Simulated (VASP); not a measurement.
# BN (Fm-3m) in VASP: G0W0 quasiparticle levels with PBE

Aim: the G0W0 quasiparticle levels of BN with PBE.

Program: VASP 6.6.1. These are calculated values, not measurements. Logs are shortened: lines on timing, memory, paths and dates and some standing lists are left out, and cuts for length are marked.

## 1. The cell of the first run

Symmetry: Fm-3m, No. 225, cubic system. The conventional cell has a = 3.492 Å, b = 3.492 Å, c = 3.492 Å, α = 90.00°, β = 90.00°, γ = 90.00°. Within 2.3 Å of B (site symmetry m-3m) lie 6 N at 1.75 Å. Within 2.3 Å of N (site symmetry m-3m) lie 6 B at 1.75 Å.

## 2. G0W0 quasiparticle levels, PBE

POSCAR reads:

```
BN
1.0
    0.0000000000      1.7458259400      1.7458259400
    1.7458259400      0.0000000000      1.7458259400
    1.7458259400      1.7458259400      0.0000000000
B N
1 1
Direct
    0.0000000000      0.0000000000      0.0000000000
    0.5000000000      0.5000000000      0.5000000000
```

INCAR.step1 reads:

```
SYSTEM = BN
  ALGO = Normal
  EDIFF = 1E-8
  ENCUT = 500
  GGA = PE
  ISMEAR = 0
  LASPH = .TRUE.
  LCHARG = .FALSE.
  LREAL = .FALSE.
  LWAVE = .TRUE.
  NELM = 80
  PREC = Accurate
  SIGMA = 0.01
```

INCAR.step2 reads:

```
SYSTEM = BN
  ALGO = Exact
  EDIFF = 1E-8
  ENCUT = 500
  GGA = PE
  ISMEAR = 0
  ISTART = 1
  LASPH = .TRUE.
  LCHARG = .FALSE.
  LOPTICS = .TRUE.
  LREAL = .FALSE.
  LWAVE = .TRUE.
  NBANDS = 48
  NELM = 1
  PREC = Accurate
  SIGMA = 0.01
```

INCAR.step3 reads:

```
SYSTEM = BN
  ALGO = EVGW0
  EDIFF = 1E-8
  ENCUT = 500
  ENCUTGW = 150.0
  GGA = PE
  ISMEAR = 0
  ISTART = 1
  LASPH = .TRUE.
  LCHARG = .FALSE.
  LREAL = .FALSE.
  LWAVE = .FALSE.
  NBANDS = 48
  NBANDSGW = 12
  NELMGW = 1
  NOMEGA = 48
  PREC = Accurate
  PRECFOCK = Fast
  SIGMA = 0.01
```

KPOINTS reads:

```
k-points
0
G
  8 8 8
  0 0 0
```

Potentials or basis: VASP PAW PBE potentials, release 64 (B_GW, N_GW).

Run with:

```bash
$ cat potpaw_PBE.64/B_GW/POTCAR potpaw_PBE.64/N_GW/POTCAR > POTCAR
$ cp INCAR.step1 INCAR
$ mpirun -np 1 vasp_std > vasp.out
$ cp INCAR.step2 INCAR
$ mpirun -np 1 vasp_std > vasp.out
$ cp INCAR.step3 INCAR
$ mpirun -np 1 vasp_std > vasp.out
```

OUTCAR:

```text
SYSTEM = BN
   EDIFF = 1E-8
   ENCUT = 500
   ENCUTGW = 150.0
   GGA = PE
   ISMEAR = 0
   ISTART = 1
   LASPH = .TRUE.
   LREAL = .FALSE.
   NELMGW = 1
   PREC = Accurate
   PRECFOCK = Fast

 ion  position               nearest neighbor table
   1  0.000  0.000  0.000-   2 1.75   2 1.75   2 1.75   2 1.75   2 1.75   2 1.75
   2  0.500  0.500  0.500-   1 1.75   1 1.75   1 1.75   1 1.75   1 1.75   1 1.75

  LATTYP: Found a face centered cubic cell.
 ALAT       =     3.4916518800

  Lattice vectors:

 A1 = (   0.0000000000,   1.7458259400,   1.7458259400)
 A2 = (   1.7458259400,   0.0000000000,   1.7458259400)
 A3 = (   1.7458259400,   1.7458259400,   0.0000000000)

Analysis of symmetry for initial positions (statically):
=====================================================================
 Subroutine PRICEL returns:
 Original cell was already a primitive cell.

 Routine SETGRP: Setting up the symmetry group for a
 face centered cubic supercell.

 Subroutine GETGRP returns: Found 48 space group operations
 (whereof 48 operations were pure point group operations)
 out of a pool of 48 trial point group operations.

The static configuration has the point symmetry O_h .

Analysis of symmetry for dynamics (positions and initial velocities):
=====================================================================
 Subroutine PRICEL returns:
 Original cell was already a primitive cell.

 Routine SETGRP: Setting up the symmetry group for a
 face centered cubic supercell.

 Subroutine GETGRP returns: Found 48 space group operations
 (whereof 48 operations were pure point group operations)
 out of a pool of 48 trial point group operations.

The dynamic configuration has the point symmetry O_h .

 Subroutine INISYM returns: Found 48 space group operations
 (whereof 48 operations are pure point group operations),
 and found     1 'primitive' translations

----------------------------------------------------------------------------------------

                                     Primitive cell

  volume of cell :      10.6422

  direct lattice vectors                    reciprocal lattice vectors
     0.000000000  1.745825940  1.745825940    -0.286397394  0.286397394  0.286397394
     1.745825940  0.000000000  1.745825940     0.286397394 -0.286397394  0.286397394
     1.745825940  1.745825940  0.000000000     0.286397394  0.286397394 -0.286397394

  length of vectors
     2.468970722  2.468970722  2.468970722     0.496054838  0.496054838  0.496054838

  position of ions in fractional coordinates (direct lattice)
     0.000000000  0.000000000  0.000000000
     0.500000000  0.500000000  0.500000000

  ion indices of the primitive-cell ions
   primitive index   ion index
                 1           1
                 2           2

----------------------------------------------------------------------------------------

 KPOINTS: k-points

Automatic generation of k-mesh.
 Grid dimensions read from file:
 generate k-points for:    8    8    8

 Generating k-lattice:

  Cartesian coordinates                     Fractional coordinates (reciprocal lattice)
    -0.035799674  0.035799674  0.035799674     0.125000000  0.000000000  0.000000000
     0.035799674 -0.035799674  0.035799674     0.000000000  0.125000000  0.000000000
     0.035799674  0.035799674 -0.035799674     0.000000000  0.000000000  0.125000000

  Length of vectors
     0.062006855  0.062006855  0.062006855

  Shift w.r.t. Gamma in fractional coordinates (k-lattice)
     0.000000000  0.000000000  0.000000000

 Subroutine IBZKPT returns following result:
 ===========================================

 Found     29 irreducible k-points:

 Following reciprocal coordinates:
            Coordinates               Weight
  0.000000  0.000000  0.000000      1.000000
  0.125000  0.000000  0.000000      8.000000
  0.250000  0.000000  0.000000      8.000000
  0.375000  0.000000  0.000000      8.000000
  0.500000  0.000000  0.000000      4.000000
  0.125000  0.125000  0.000000      6.000000
[... 16 lines left out ...]
  0.500000  0.250000  0.125000     48.000000
 -0.375000  0.250000  0.125000     24.000000
 [... further k-points ...]
   k-points           NKPTS =     29   k-points in BZ     NKDIM =    512   number of bands    NBANDS=     48
   number of dos      NEDOS =    301   number of ions     NIONS =      2
   total plane-waves  NPLWV =   5832
   dimension x,y,z NGX =    18 NGY =   18 NGZ =   18
   dimension x,y,z NGXF=    36 NGYF=   36 NGZF=   36
   ions per type =               1   1
   NGX,Y,Z   is equivalent  to a cutoff of  12.12, 12.12, 12.12 a.u.
   NGXF,Y,Z  is equivalent  to a cutoff of  24.24, 24.24, 24.24 a.u.
 SYSTEM =  BN
   PREC   = accura    normal or accurate (medium, high low for compatibility)
   ISTART =      1    job   : 0-new  1-cont  2-samecut
   ICHARG =      0    charge: 1-file 2-atom 10-const
   ISPIN  =      1    spin polarized calculation?
   LNONCOLLINEAR =      F non collinear calculations
   LSORBIT =      F    spin-orbit coupling
   LASPH  =      T    aspherical Exc in radial PAW
   ENCUT  =  500.0 eV  36.75 Ry    6.06 a.u.   4.50  4.50  4.50*2*pi/ulx,y,z
   NELM   =     60;   NELMIN=  2; NELMDL=  0     # of ELM steps
   EDIFF  = 0.1E-07   stopping-criterion for ELM
   LREAL  =      F    real-space projection
   EDIFFG = 0.1E-06   stopping-criterion for IOM
   NSW    =      0    number of steps for IOM
   IBRION =     -1    ionic relax: 0-MD 1-quasi-New 2-CG
   NFREE  =      0    steps in history (QN), initial steepest desc. (CG)
   ISIF   =      0    stress and relaxation
   ISYM   =      3    0-nonsym 1-usesym 2-fastsym
   POTIM  = 0.5000    time-step for ionic-motion
   TEBEG  =    0.0;   TEEND  =   0.0 temperature during run
   PSTRESS=    0.0 pullay stress
   NELECT =       8.0000    total number of electrons
   NUPDOWN=      -1.0000    fix difference up-down
   EMIN   =  10.00;   EMAX   =-10.00  energy-range for DOS
   EFERMI =   0.00;   METHOD = LEGACY
   ISMEAR =     0;   SIGMA  =   0.01  broadening in eV -4-tet -1-fermi 0-gaus
   EFERMI_NEDOS =   21; number of points for ismear=-14 and -15
   IALGO  =     38    algorithm
   IMIX   =      4    mixing-type and parameters
     AMIX     =   0.40;   BMIX     =  1.00
     AMIX_MAG =   1.60;   BMIX_MAG =  1.00
  volume/ion in A,a.u.               =       5.32        35.91
  Fermi-wavevector in a.u.,A,eV,Ry     =   1.488540  2.812933 30.147133  2.215752
  Thomas-Fermi vector in A             =   2.601562
   LORBIT       =      0    0 simple, 1 ext, 2 COOP (PROOUT), +10 PAW based schemes
   GGA     = PE    functional components
   LHFCALC =     T    Hartree Fock is set to
   PRECFOCK=fast      Normal, Fast or Accurate (Low or Medium for compatibility)
   ENCUT4O =  -1.0   cutoff for four orbital integrals eV
   NKREDX  =     1    reduce k-point grid by
   NKREDY  =     1    reduce k-point grid by
   NKREDZ  =     1    reduce k-point grid by
   AEXX    =    1.0000 exact exchange contribution
   HFSCREEN=    0.0000 screening length (either q_TF or 0.3 A-1)
   HFSCREENC=   0.0000 screening length for correlation (either q_TF or 0.3 A-1)
   ENCUTFOCK=  -1.0 apply spherical cutoff to Coloumb kernel
   IVDW    =     0    specifies the selected vdW correction
   LEPSILON=     F    determine dielectric tensor
   LRPA    =     F    only Hartree local field effects (RPA)
   LRPAFORCE           =     F    calculate RPA forces
   ENCUTGW             = 150.0    cutoff for response function in eV
   ENCUTGWSOFT         = 120.0    soft cutoff for Coulomb kernel in GW response function in eV
   ENCUTLF             =  -1.0    cutoff for local field effects
   NELMGW              =     1    number of iterations in solving QP/BSE equation
   NELMHF              =     1    number of iterations in the inner HF iteration
   NKREDLFX            =     1    NKREDLFY  =   1   NKREDLFZ  =   1
 non-spin polarized calculation
 Gauss-broadening in eV      SIGMA  =   0.01
  energy-cutoff  :      500.00
  volume of cell :       10.64
 maximum number of plane-waves:       290
 NGX is ok and might be reduce to    18
  NGX = 12; NGY = 12; NGZ = 12
   NGX =  9   NGY =  9   NGZ =  9
 maximum number of plane-waves:        59

 QP shifts <psi_nk| G(iteration)W_0 |psi_nk>: iteration 1
 for sc-GW calculations column KS-energies equals QP-energies in previous step
 and V_xc(KS)=  KS-energies - (<T + V_ion + V_H > + <T+V_H+V_ion>^1  + <V_x>^1)

 k-point   1 :       0.0000    0.0000    0.0000
  band No.  KS-energies  QP-energies   sigma(KS)   V_xc(KS)     V^pw_x(r,r')   Z            occupation Imag(sigma)

      1     -12.0372     -13.4827     -17.2660     -15.3640     -26.4592       0.7599       2.0000       2.0202
      2       9.5909       9.2910     -18.0333     -17.6553     -20.9561       0.7931       2.0000       0.1519
      3       9.5909       9.2910     -18.0333     -17.6553     -20.9561       0.7931       2.0000       0.1519
      4       9.5909       9.2910     -18.0333     -17.6553     -20.9561       0.7931       2.0000       0.1519
      5      19.6887      20.4864     -15.9377     -16.9679      -9.6215       0.7744       0.0000      -0.2386
      6      22.5543      23.5693     -13.4585     -14.7921      -5.6416       0.7611       0.0000      -0.4101
      7      22.5543      23.5693     -13.4585     -14.7921      -5.6416       0.7611       0.0000      -0.4101
      8      22.5543      23.5693     -13.4585     -14.7921      -5.6416       0.7611       0.0000      -0.4101
      9      29.0683      29.6815     -12.1747     -12.9125      -5.9671       0.8311       0.0000      -0.3571
     10      29.0683      29.6815     -12.1747     -12.9125      -5.9671       0.8311       0.0000      -0.3571
     11      29.0683      29.6815     -12.1747     -12.9125      -5.9671       0.8311       0.0000      -0.3571
     12      34.6749      35.0358     -10.4795     -10.9258      -3.0131       0.8086       0.0000      -0.5731

 k-point   2 :       0.1250    0.0000    0.0000
  band No.  KS-energies  QP-energies   sigma(KS)   V_xc(KS)     V^pw_x(r,r')   Z            occupation Imag(sigma)

      1     -11.5986     -13.0022     -17.2678     -15.4060     -26.3693       0.7539       2.0000       1.9555
      2       7.8145       7.3478     -17.7067     -17.1125     -21.0501       0.7856       2.0000       0.1736
      3       9.5624       9.2672     -18.0221     -17.6502     -20.8864       0.7938       2.0000       0.1492
      4       9.5624       9.2672     -18.0221     -17.6502     -20.8864       0.7938       2.0000       0.1492
      5      19.9886      20.8376     -15.2847     -16.3774      -8.8507       0.7770       0.0000      -0.2391
      6      21.1794      22.1537     -13.3227     -14.5838      -6.1437       0.7726       0.0000      -0.3096
      7      21.1794      22.1537     -13.3227     -14.5838      -6.1437       0.7726       0.0000      -0.3096
      8      22.4059      23.4222     -14.3625     -15.6925      -6.8772       0.7642       0.0000      -0.3746
      9      28.1703      28.7237     -11.7581     -12.4330      -5.1384       0.8200       0.0000      -0.3958
     10      30.1604      30.8009     -12.1950     -12.9663      -5.7736       0.8305       0.0000      -0.4324
     11      30.1604      30.8009     -12.1950     -12.9663      -5.7736       0.8305       0.0000      -0.4324
     12      38.8800      39.3493     -11.0302     -11.6094      -3.3768       0.8101       0.0000      -0.8382
[... 324 lines left out ...]
      1      -7.2223      -8.3899     -17.6152     -16.0853     -25.7691       0.7632       2.0000       1.3962
      2       0.9992       0.1506     -16.7333     -15.6237     -21.9207       0.7648       2.0000       0.4431
      3       4.8572       4.2321     -16.9752     -16.1717     -20.8328       0.7779       2.0000       0.2293
      4       7.7011       7.2780     -17.2191     -16.6859     -20.0062       0.7935       2.0000       0.1495
      5      15.6939      16.4122     -13.7033     -14.6038      -8.4712       0.7976       0.0000      -0.1122
      6      18.3695      19.2434     -13.6933     -14.8012      -7.6814       0.7888       0.0000      -0.1673
      7      22.2963      23.4280     -15.0050     -16.4664      -8.1765       0.7744       0.0000      -0.2710
      8      24.5785      25.7406     -15.6331     -17.1743      -7.7970       0.7541       0.0000      -0.4740
      9      28.2167      28.8192     -11.8810     -12.6284      -4.6185       0.8060       0.0000      -0.5722
     10      37.4127      38.1325     -12.2190     -13.1081      -3.9403       0.8095       0.0000      -1.2348
     11      39.6170      40.4466     -12.0831     -13.0869      -4.2948       0.8264       0.0000      -1.2029
     12      45.3783      46.5711     -12.6737     -14.0948      -4.2891       0.8394       0.0000      -1.9056

 k-point  24 :      -0.3750    0.2500    0.1250
  band No.  KS-energies  QP-energies   sigma(KS)   V_xc(KS)     V^pw_x(r,r')   Z            occupation Imag(sigma)

      1      -5.7534      -6.8445     -18.1357     -16.7122     -26.0894       0.7665       2.0000       1.2495
      2      -1.1017      -2.0451     -16.0281     -14.7878     -21.6463       0.7606       2.0000       0.5683
      3       4.9525       4.3435     -17.1106     -16.3287     -20.9299       0.7789       2.0000       0.2271
      4       6.9414       6.4549     -16.8864     -16.2711     -19.8112       0.7907       2.0000       0.1583
      5      16.6042      17.3696     -14.5416     -15.5064      -9.3173       0.7934       0.0000      -0.1204
      6      17.1588      17.9785     -13.0391     -14.0699      -7.1564       0.7951       0.0000      -0.1466
      7      22.0146      23.1722     -15.0947     -16.5899      -8.3312       0.7742       0.0000      -0.2551
      8      25.1858      26.3627     -15.6860     -17.2584      -7.5069       0.7485       0.0000      -0.5566
      9      31.4782      32.1182     -12.0159     -12.8074      -4.5179       0.8086       0.0000      -0.7161
     10      33.2559      33.9331     -12.0118     -12.8516      -4.1715       0.8064       0.0000      -0.9168
     11      43.1783      44.0270     -12.2133     -13.2381      -3.9787       0.8281       0.0000      -1.6056
     12      44.7568      45.8547     -12.0128     -13.3254      -4.0017       0.8364       0.0000      -1.5488

 [... further k-points ...]
```

It took 4.3 min on 1 thread of Intel Xeon 8259CL, shared host; peak memory 0.39 GiB.

What came out:

```
Quasiparticle gap                                   : 1.83 eV
Least direct quasiparticle gap                      : 6.83 eV
Band gap of the starting levels on the mesh         : 1.33 eV
Least direct gap of the starting levels on the mesh : 5.84 eV
```

Caveat: the k points lie up to 0.39 Å⁻¹ apart; bands, screening cutoff and mesh are small and nothing is extrapolated, so the quasiparticle values aren't converged.
